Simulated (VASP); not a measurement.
Input of a VASP 6.6.1 run:

The input INCAR:

```
SYSTEM = Li2IF
PREC     = Accurate       ! precision mode
ENCUT    = 750            ! plane-wave cutoff, eV
EDIFF    = 1E-6           ! SCF threshold, eV
ISMEAR   = 0              ! smearing method
SIGMA    = 0.01           ! smearing width, eV
LREAL    = .False.        ! projectors in reciprocal space
LASPH    = .True.         ! aspherical terms in the spheres
NELM     = 120            ! most SCF steps
ALGO     = Normal         ! electronic algorithm
ISIF     = 2              ! what is computed and relaxed
LWAVE    = .False.        ! write WAVECAR
LCHARG   = .False.        ! write CHGCAR
GGA      = PE             ! functional
NBANDS   = 18             ! bands
GGA_COMPAT= .False.
```

Contents of KPOINTS:

```
Automatic mesh
0
Gamma
  4 4 4
  0 0 0
```

The input POSCAR:

```
Li2IF
1.0
    1.8859540696      1.0888560897      5.7251745259
   -1.8859540696      1.0888560897      5.7251745259
    0.0000000000     -2.1777121796      5.7251745258
F I Li
1 1 2
Direct
    1.0000000000      0.0000000000      0.0000000000
    0.5000000000      0.5000000000      0.5000000000
    0.2720042942      0.2720042942      0.2720042942
    0.7279957058      0.7279957058      0.7279957058
```

Potentials or basis: VASP PAW PBE potentials, release 64 (F, I, Li_sv).

Command:

```bash
$ cat potpaw_PBE.64/F/POTCAR potpaw_PBE.64/I/POTCAR potpaw_PBE.64/Li_sv/POTCAR > POTCAR
$ mpirun -np 1 vasp_std > vasp.out
```

Problem. Predict the pressure.

Solution. 0.5 GPa.

Problem. Predict the largest force.

Solution. 0.012 eV/Å.

Problem. What does it give for the band gap on the k mesh?

Solution. 2.02 eV.

Forces in eV/Å, atoms in the order of the input:
```
F    0.000  0.000  0.000
I    0.000  0.000  0.000
Li   0.000  0.000 -0.012
Li   0.000  0.000  0.012
```

Caveat: the k points lie up to 0.49 Å⁻¹ apart; spin-orbit coupling is left out, which moves the levels of the heavy elements.

Timing: the PBE single point behind this (4 atoms in its input) needed 1.8 min on one MPI rank of Intel Xeon 8481C. The host was shared with other jobs.
